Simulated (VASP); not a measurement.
# TiO (P-6m2) in VASP: further runs, part 2 of 2

VASP 6.6.1.

## Step 3: Single point, PBEsol

This run uses another cell than the first one, of 9.72 Å³/atom, 1.008 times its volume.

File INCAR:

```
  PREC = Accurate
  ENCUT = 520
  EDIFF = 1E-6
  ISMEAR = 0
  SIGMA = 0.15
  LREAL = F
  LASPH = T
  NELM = 80
  ALGO = Normal
  ISIF = 2
  LWAVE = F
  LCHARG = F
  GGA = PS
  NBANDS = 16
```

File KPOINTS:

```
regular mesh
0
Gamma
  18 18 16
```

File POSCAR:

```
TiO
1.0
    2.8351000000      0.0000000000      0.0000000000
   -1.4175500000      2.4552686223      0.0000000000
    0.0000000000      0.0000000000      2.7937580351
Ti O
1 1
Direct
    0.6666666667      0.3333333333      0.0000000000
    0.0000000000      0.0000000000      0.5000000000
```

Potentials or basis: VASP PAW PBE potentials, release 64 (Ti_sv, O).

Run with:

```sh
$ cat potpaw_PBE.64/Ti_sv/POTCAR potpaw_PBE.64/O/POTCAR > POTCAR
$ mpirun -np 1 vasp_std > vasp.out
```

OUTCAR:

```text
PREC = Accurate
   ENCUT = 520
   EDIFF = 1E-6
   ISMEAR = 0
   LREAL = F
   LASPH = T
   NELM = 80
   ISIF = 2
   GGA = PS

 ion  position               nearest neighbor table
   1  0.667  0.333  0.000-   2 2.15   2 2.15   2 2.15   2 2.15   2 2.15   2 2.15
   2  0.000  0.000  0.500-   1 2.15   1 2.15   1 2.15   1 2.15   1 2.15   1 2.15

  LATTYP: Found a hexagonal cell.
 ALAT       =     2.8351000000
 C/A-ratio  =     0.9854178107

  Lattice vectors:

 A1 = (   2.8351000000,   0.0000000000,   0.0000000000)
 A2 = (  -1.4175500000,   2.4552686223,   0.0000000000)
 A3 = (   0.0000000000,   0.0000000000,   2.7937580351)

Analysis of symmetry for initial positions (statically):
=====================================================================
 Subroutine PRICEL returns:
 Original cell was already a primitive cell.

 Routine SETGRP: Setting up the symmetry group for a
 hexagonal supercell.

 Subroutine GETGRP returns: Found 12 space group operations
 (whereof 12 operations were pure point group operations)
 out of a pool of 24 trial point group operations.

The static configuration has the point symmetry D_3h.

Analysis of symmetry for dynamics (positions and initial velocities):
=====================================================================
 Subroutine PRICEL returns:
 Original cell was already a primitive cell.

 Routine SETGRP: Setting up the symmetry group for a
 hexagonal supercell.

 Subroutine GETGRP returns: Found 12 space group operations
 (whereof 12 operations were pure point group operations)
 out of a pool of 24 trial point group operations.

The dynamic configuration has the point symmetry D_3h.

 Subroutine INISYM returns: Found 12 space group operations
 (whereof 12 operations are pure point group operations),
 and found     1 'primitive' translations

[... 110 lines left out ...]
   EFERMI_NEDOS =   21; number of points for ismear=-14 and -15
   IALGO  =     38    algorithm
   IMIX   =      4    mixing-type and parameters
     AMIX     =   0.40;   BMIX     =  1.00
     AMIX_MAG =   1.60;   BMIX_MAG =  1.00
  volume/ion in A,a.u.               =       9.72        65.62
  Fermi-wavevector in a.u.,A,eV,Ry     =   1.595439  3.014943 34.632629  2.545426
  Thomas-Fermi vector in A             =   2.693358
   LORBIT       =      0    0 simple, 1 ext, 2 COOP (PROOUT), +10 PAW based schemes
   GGA     = PS    functional components
   LHFCALC =     F    Hartree Fock is set to
   AEXX    =    0.0000 exact exchange contribution
   IVDW    =     0    specifies the selected vdW correction
   LEPSILON=     F    determine dielectric tensor
   LRPA    =     F    only Hartree local field effects (RPA)
 non-spin polarized calculation
 Gauss-broadening in eV      SIGMA  =   0.15
  energy-cutoff  :      520.00
  volume of cell :       19.45
 maximum number of plane-waves:       539
 NGX is ok and might be reduce to    24
   NGX = 11   NGY = 11   NGZ = 11

 number of electron      18.0000004 magnetization

 Free energy of the ion-electron system (eV)
  ---------------------------------------------------
  ext. energy  EPLUGINS =         0.00000000
  ---------------------------------------------------
  free energy    TOTEN  =       -18.75722960 eV

  energy without entropy =      -18.75653031  energy(sigma->0) =      -18.75687995

 E-fermi :  11.1740     XC(G=0): -13.0654

 val. band max:       11.0716795022   @ k =   0.0000   0.0000   0.3125
 cond. band min:      11.2007144602   @ k =   0.0000   0.0000   0.5000
 fundamental gap:      0.1290349580
 Fermi energy:        11.1740468845

 k-point     1 :       0.0000    0.0000    0.0000
  band No.  band energies     occupation
      1     -46.3454      2.00000
      2     -22.6044      2.00000
      3     -22.2844      2.00000
      4     -22.2844      2.00000
      5     -10.6461      2.00000
      6       5.4223      2.00000
[... 433 lines left out ...]
      3     -22.5098      2.00000
      4     -22.4929      2.00000
      5      -9.3750      2.00000
      6       2.3996      2.00000
[... 8 lines left out ...]
     15      22.7625      0.00000
     16      25.8260      0.00000

 [... further k-points ...]

------------------------ aborting loop because EDIFF is reached ----------------------------------------

  FORCE on cell =-STRESS in cart. coord.  units (eV):
  Direction    XX          YY          ZZ          XY          YZ          ZX
  --------------------------------------------------------------------------------------
  -------------------------------------------------------------------------------------
  Total       -1.0763767     -1.0763767     -0.3587451     -0.0000000      0.0000000      0.0000000
  in kB      -88.6785680    -88.6785680    -29.5556390     -0.0000000      0.0000000      0.0000000
  external PRESSURE =     -68.9709250 kB  Pullay stress =       0.0000000 kB

 VOLUME and BASIS-vectors are now :
 -----------------------------------------------------------------------------
  energy-cutoff  :      520.00
  volume of cell :       19.45
      direct lattice vectors                 reciprocal lattice vectors
     2.835100000  0.000000000  0.000000000     0.352721244  0.203643705  0.000000000
    -1.417550000  2.455268622  0.000000000     0.000000000  0.407287411  0.000000000
     0.000000000  0.000000000  2.793758035     0.000000000  0.000000000  0.357940805

 POSITION                                       TOTAL-FORCE (eV/Angst)
 -----------------------------------------------------------------------------------
      1.41755      0.81842      0.00000         0.000000      0.000000      0.000000
      0.00000      0.00000      1.39688        -0.000000      0.000000      0.000000
 -----------------------------------------------------------------------------------
    total drift:                               -0.000000      0.000000      0.000000

  FREE ENERGIE OF THE ION-ELECTRON SYSTEM (eV)
  ---------------------------------------------------
  free  energy   TOTEN  =       -18.7572295964 eV

  energy  without entropy=      -18.7565303133  energy(sigma->0) =      -18.75687995
```

OSZICAR:

```text
N       E                     dE             d eps       ncg     rms          rms(c)
DAV:   1     0.158210925436E+03    0.15821E+03   -0.97019E+03 10688   0.143E+03
DAV:   2    -0.911959652050E+01   -0.16733E+03   -0.15963E+03 11320   0.373E+02
DAV:   3    -0.212469968035E+02   -0.12127E+02   -0.12045E+02 18656   0.949E+01
DAV:   4    -0.214913057801E+02   -0.24431E+00   -0.24418E+00 11576   0.117E+01
DAV:   5    -0.214959547070E+02   -0.46489E-02   -0.46489E-02 13768   0.134E+00    0.146E+01
DAV:   6    -0.189410398241E+02    0.25549E+01   -0.91605E+00 15088   0.422E+01    0.550E+00
DAV:   7    -0.187752087656E+02    0.16583E+00   -0.57485E-01 12904   0.948E+00    0.369E+00
DAV:   8    -0.187639137854E+02    0.11295E-01   -0.22278E-01 14192   0.526E+00    0.845E-01
DAV:   9    -0.187571546693E+02    0.67591E-02   -0.52021E-02 11432   0.304E+00    0.664E-01
DAV:  10    -0.187573495401E+02   -0.19487E-03   -0.38774E-03 14104   0.814E-01    0.117E-01
DAV:  11    -0.187572337216E+02    0.11582E-03   -0.52395E-04 12000   0.273E-01    0.425E-02
DAV:  12    -0.187572313457E+02    0.23758E-05   -0.28835E-05 12760   0.564E-02    0.190E-02
DAV:  13    -0.187572292759E+02    0.20698E-05   -0.46063E-06 11800   0.197E-02    0.632E-03
DAV:  14    -0.187572295964E+02   -0.32051E-06   -0.61618E-07  7904   0.103E-02
   1 F= -.18757230E+02 E0= -.18756880E+02  d E =-.699283E-03
```

stdout:

```text
POSCAR found type information on POSCAR TiO
 POSCAR found :  2 types and       2 ions
 scaLAPACK will be used
 -----------------------------------------------------------------------------
|                                                                             |
|                                                                             |
|     You enforced a specific xc type in the INCAR file but a different       |
|     I HOPE YOU KNOW WHAT YOU ARE DOING!                                     |
|                                                                             |
 -----------------------------------------------------------------------------

 LDA part: xc-table for (Slater+PW92), standard interpolation
 POSCAR, INCAR and KPOINTS ok, starting setup
 FFT: planning ... GRIDC
 FFT: planning ... GRID_SOFT
 FFT: planning ... GRID
 WAVECAR not read
 entering main loop
```

Wall time 3.7 min (1 thread of AMD EPYC 7R13, shared host); peak memory 0.19 GiB.

What came out:

```
Free energy            : -18.7572 eV
Pressure               : -6.9 GPa
Band gap on the k mesh : zero (band 9 reaches 11.26 eV, above the bottom of band 10 at 11.20 eV)
```

Levels at points of the mesh, in eV from the Fermi level:
```
           k point  band 5  band 6  band 7  band 8  band 9  band 10  band 11  band 12  band 13  band 14
(0.00, 0.00, 0.00)  -21.82   -5.75   -5.75   -5.33   -2.92     1.41     1.72     1.72     2.10     2.10
(0.50, 0.00, 0.00)  -20.55   -8.99   -6.37   -5.46   -2.45     1.64     1.87     2.79     2.89     6.27
(0.00, 0.00, 0.50)  -20.52   -9.34   -5.38   -5.38    0.03     0.03     0.98     1.81     1.81     6.65
(0.50, 0.00, 0.50)  -20.64   -8.06   -7.87   -6.69   -0.68     1.73     2.87     3.07     3.51     8.36
```

Caveat: the PAW data sets were made with another functional, which shifts forces and pressure a little; semilocal functionals often make such compounds metallic where correlation or magnetic order opens a gap, which also shifts bond lengths.

## Step 4: Single point, PBEsol

This run uses another cell than the first one, of 9.82 Å³/atom, 1.019 times its volume.

File INCAR:

```
ALGO = Normal ; EDIFF = 1E-7
ENCUT = 520 ; GGA = PS
ISIF = 2 ; ISMEAR = 0
LASPH = True ; LCHARG = True
LELF = True ; LREAL = False
LVHAR = True ; LWAVE = False
NBANDS = 16 ; NELM = 60
PREC = Accurate ; SIGMA = 0.15
```

File KPOINTS:

```
k-points
0
Gamma
  18 18 16
```

File POSCAR:

```
TiO
1.0
    2.7421000000      0.0000000000      0.0000000000
   -1.3710500000      2.3747282597      0.0000000000
    0.0000000000      0.0000000000      3.0173000000
Ti O
1 1
Direct
    0.6666666667      0.3333333333      0.0000000000
    0.0000000000      0.0000000000      0.5000000000
```

Run with:

```sh
$ cat potpaw_PBE.64/Ti_sv/POTCAR potpaw_PBE.64/O/POTCAR > POTCAR
$ mpirun -np 1 vasp_std > vasp.out
```

It took 3.2 min on 1 thread of AMD EPYC 7R13, shared host; peak memory 0.18 GiB.

It converged, with:

| Quantity | Value |
| --- | --- |
| Free energy | -18.5995 eV |
| Pressure | -10.4 GPa |

Stress tensor (GPa, compression positive):
```
  2.47   0.00   0.00
  0.00   2.47   0.00
  0.00   0.00 -36.11
```

Levels at points of the mesh, in eV from the Fermi level:
```tsv
k point	band 6	band 7	band 8	band 9	band 10	band 11	band 12	band 13
(0.00, 0.00, 0.00)	-5.48	-4.61	-4.61	-3.03	1.45	1.45	2.18	2.18
(0.50, 0.00, 0.00)	-8.53	-6.55	-4.58	-2.41	1.60	2.50	2.60	3.32
(0.00, 0.00, 0.50)	-8.88	-4.31	-4.31	0.00	0.10	0.10	2.30	2.30
(0.50, 0.00, 0.50)	-7.60	-7.41	-5.69	-1.02	1.70	2.77	3.29	3.56
```

Caveat: the PAW data sets were made with another functional, which shifts forces and pressure a little; semilocal functionals often make such compounds metallic where correlation or magnetic order opens a gap, which also shifts bond lengths.

## Step 5: Single point, PBEsol

This run uses another cell than the first one, of 9.78 Å³/atom, 1.015 times its volume.

File INCAR:

```
SYSTEM = TiO
PREC     = Accurate       ! precision mode
ENCUT    = 520            ! plane-wave cutoff, eV
EDIFF    = 1E-6           ! SCF threshold, eV
ISMEAR   = 0              ! smearing method
SIGMA    = 0.15           ! smearing width, eV
LREAL    = .False.        ! projectors in reciprocal space
LASPH    = .True.         ! aspherical terms in the spheres
NELM     = 100            ! most SCF steps
ALGO     = Normal         ! electronic algorithm
ISIF     = 2              ! what is computed and relaxed
LWAVE    = .False.        ! write WAVECAR
LCHARG   = .False.        ! write CHGCAR
GGA      = PS             ! functional
NBANDS   = 16             ! bands
```

File KPOINTS:

```
Automatic mesh
0
Gamma
  18 18 16
  0 0 0
```

File POSCAR:

```
TiO
1.0
    2.7885979981      0.0000000000      0.0000000000
   -1.3942989991      2.4149967073      0.0000000000
    0.0000000000      0.0000000000      2.9055000000
Ti O
1 1
Direct
    0.6666666667      0.3333333333      0.0000000000
    0.0000000000      0.0000000000      0.5000000000
```

Potentials or basis: VASP PAW PBE potentials, release 64 (Ti_sv, O).

Run with:

```sh
$ cat potpaw_PBE.64/Ti_sv/POTCAR potpaw_PBE.64/O/POTCAR > POTCAR
$ mpirun -np 1 vasp_std > vasp.out
```

OUTCAR:

```text
SYSTEM = TiO
   PREC = Accurate
   ENCUT = 520
   EDIFF = 1E-6
   ISMEAR = 0
   LREAL = .False.
   LASPH = .True.
   NELM = 100
   ISIF = 2
   GGA = PS

 ion  position               nearest neighbor table
   1  0.667  0.333  0.000-   2 2.17   2 2.17   2 2.17   2 2.17   2 2.17   2 2.17
   2  0.000  0.000  0.500-   1 2.17   1 2.17   1 2.17   1 2.17   1 2.17   1 2.17

  LATTYP: Found a hexagonal cell.
 ALAT       =     2.7885979981
 C/A-ratio  =     1.0419214250

  Lattice vectors:

 A1 = (   2.7885979981,   0.0000000000,   0.0000000000)
 A2 = (  -1.3942989991,   2.4149967073,   0.0000000000)
 A3 = (   0.0000000000,   0.0000000000,   2.9055000000)

Analysis of symmetry for initial positions (statically):
=====================================================================
 Subroutine PRICEL returns:
 Original cell was already a primitive cell.

 Routine SETGRP: Setting up the symmetry group for a
 hexagonal supercell.

 Subroutine GETGRP returns: Found 12 space group operations
 (whereof 12 operations were pure point group operations)
 out of a pool of 24 trial point group operations.

The static configuration has the point symmetry D_3h.

Analysis of symmetry for dynamics (positions and initial velocities):
=====================================================================
 Subroutine PRICEL returns:
 Original cell was already a primitive cell.

 Routine SETGRP: Setting up the symmetry group for a
 hexagonal supercell.

 Subroutine GETGRP returns: Found 12 space group operations
 (whereof 12 operations were pure point group operations)
 out of a pool of 24 trial point group operations.

The dynamic configuration has the point symmetry D_3h.

 Subroutine INISYM returns: Found 12 space group operations
 (whereof 12 operations are pure point group operations),
 and found     1 'primitive' translations

----------------------------------------------------------------------------------------

[... 111 lines left out ...]
     AMIX     =   0.40;   BMIX     =  1.00
     AMIX_MAG =   1.60;   BMIX_MAG =  1.00
  volume/ion in A,a.u.               =       9.78        66.02
  Fermi-wavevector in a.u.,A,eV,Ry     =   1.592177  3.008777 34.491125  2.535026
  Thomas-Fermi vector in A             =   2.690602
   LORBIT       =      0    0 simple, 1 ext, 2 COOP (PROOUT), +10 PAW based schemes
   GGA     = PS    functional components
   LHFCALC =     F    Hartree Fock is set to
   AEXX    =    0.0000 exact exchange contribution
   IVDW    =     0    specifies the selected vdW correction
   LEPSILON=     F    determine dielectric tensor
   LRPA    =     F    only Hartree local field effects (RPA)
 non-spin polarized calculation
 Gauss-broadening in eV      SIGMA  =   0.15
  energy-cutoff  :      520.00
  volume of cell :       19.57
 maximum number of plane-waves:       545
 NGX is ok and might be reduce to    24
   NGX = 11   NGY = 11   NGZ = 11

 number of electron      17.9999998 magnetization

 Free energy of the ion-electron system (eV)
  ---------------------------------------------------
  ext. energy  EPLUGINS =         0.00000000
  ---------------------------------------------------
  free energy    TOTEN  =       -18.72700174 eV

  energy without entropy =      -18.72652399  energy(sigma->0) =      -18.72676286

 E-fermi :  10.9884     XC(G=0): -13.0381

 val. band max:       10.8810180705   @ k =   0.3333   0.3333   0.0000
 cond. band min:      11.0052370038   @ k =   0.0000   0.0000   0.3750
 fundamental gap:      0.1242189333
 Fermi energy:        10.9884208381

 k-point     1 :       0.0000    0.0000    0.0000
  band No.  band energies     occupation
      1     -46.5243      2.00000
      2     -22.8586      2.00000
      3     -22.4019      2.00000
      4     -22.4019      2.00000
      5     -10.6246      2.00000
      6       5.5181      2.00000
[... 433 lines left out ...]
      3     -22.7255      2.00000
      4     -22.6518      2.00000
      5      -9.2760      2.00000
      6       2.4110      2.00000
[... 8 lines left out ...]
     15      22.8984      0.00000
     16      25.6773      0.00000

 [... further k-points ...]

------------------------ aborting loop because EDIFF is reached ----------------------------------------

  FORCE on cell =-STRESS in cart. coord.  units (eV):
  Direction    XX          YY          ZZ          XY          YZ          ZX
  --------------------------------------------------------------------------------------
  -------------------------------------------------------------------------------------
  Total       -0.4476321     -0.4476321     -2.4742554      0.0000000      0.0000000      0.0000000
  in kB      -36.6529095    -36.6529095   -202.5964276      0.0000000      0.0000000      0.0000000
  external PRESSURE =     -91.9674155 kB  Pullay stress =       0.0000000 kB

 VOLUME and BASIS-vectors are now :
 -----------------------------------------------------------------------------
  energy-cutoff  :      520.00
  volume of cell :       19.57
      direct lattice vectors                 reciprocal lattice vectors
     2.788597998  0.000000000  0.000000000     0.358603141  0.207039620  0.000000000
    -1.394298999  2.414996707  0.000000000     0.000000000  0.414079240  0.000000000
     0.000000000  0.000000000  2.905500000     0.000000000  0.000000000  0.344174841

 POSITION                                       TOTAL-FORCE (eV/Angst)
 -----------------------------------------------------------------------------------
      1.39430      0.80500      0.00000         0.000000      0.000000      0.000000
      0.00000      0.00000      1.45275        -0.000000      0.000000      0.000000
 -----------------------------------------------------------------------------------
    total drift:                               -0.000000      0.000000      0.000000

  FREE ENERGIE OF THE ION-ELECTRON SYSTEM (eV)
  ---------------------------------------------------
  free  energy   TOTEN  =       -18.7270017379 eV

  energy  without entropy=      -18.7265239867  energy(sigma->0) =      -18.72676286
```

stdout:

```text
POSCAR found type information on POSCAR TiO
 POSCAR found :  2 types and       2 ions
 scaLAPACK will be used
 -----------------------------------------------------------------------------
|                                                                             |
|                                                                             |
|     You enforced a specific xc type in the INCAR file but a different       |
|     I HOPE YOU KNOW WHAT YOU ARE DOING!                                     |
|                                                                             |
 -----------------------------------------------------------------------------

 LDA part: xc-table for (Slater+PW92), standard interpolation
 POSCAR, INCAR and KPOINTS ok, starting setup
 FFT: planning ... GRIDC
 FFT: planning ... GRID_SOFT
 FFT: planning ... GRID
 WAVECAR not read
 entering main loop
```

It took 3.7 min on 1 thread of AMD EPYC 7R13, shared host; peak memory 0.19 GiB.

What came out:

```
Free energy            : -18.7270 eV
Pressure               : -9.2 GPa
Band gap on the k mesh : zero (band 9 reaches 11.05 eV, above the bottom of band 10 at 11.03 eV)
```

Stress tensor (GPa, compression positive):
```
 -3.67   0.00   0.00
  0.00  -3.67   0.00
  0.00   0.00 -20.26
```

Caveat: the PAW data sets were made with another functional, which shifts forces and pressure a little; semilocal functionals often make such compounds metallic where correlation or magnetic order opens a gap, which also shifts bond lengths.

## Step 6: Overview

| cell | gap on the mesh (eV) | pressure (GPa) |
| --- | --- | --- |
| a = 2.882, b = 2.882, c = 2.682 Å, angles 90.0, 90.0, 120.0°, 2 atoms | none | -3.2 |
| a = 2.835, b = 2.835, c = 2.794 Å, angles 90.0, 90.0, 120.0°, 2 atoms | none | -6.9 |
| a = 2.742, b = 2.742, c = 3.017 Å, angles 90.0, 90.0, 120.0°, 2 atoms | - | -10.4 |
| a = 2.789, b = 2.789, c = 2.905 Å, angles 90.0, 90.0, 120.0°, 2 atoms | none | -9.2 |

Alike in all rows: task single point; level PBEsol; potentials or basis VASP PAW PBE potentials, release 64 (Ti_sv, O); no spin polarisation; k mesh 18 × 18 × 16; cutoff (eV) 520; smearing gaussian 0.15 eV.

Caveats: the PAW data sets were made with another functional, which shifts forces and pressure a little; semilocal functionals often make such compounds metallic where correlation or magnetic order opens a gap, which also shifts bond lengths.

Absolute energies hang on the potentials; compare differences alone.
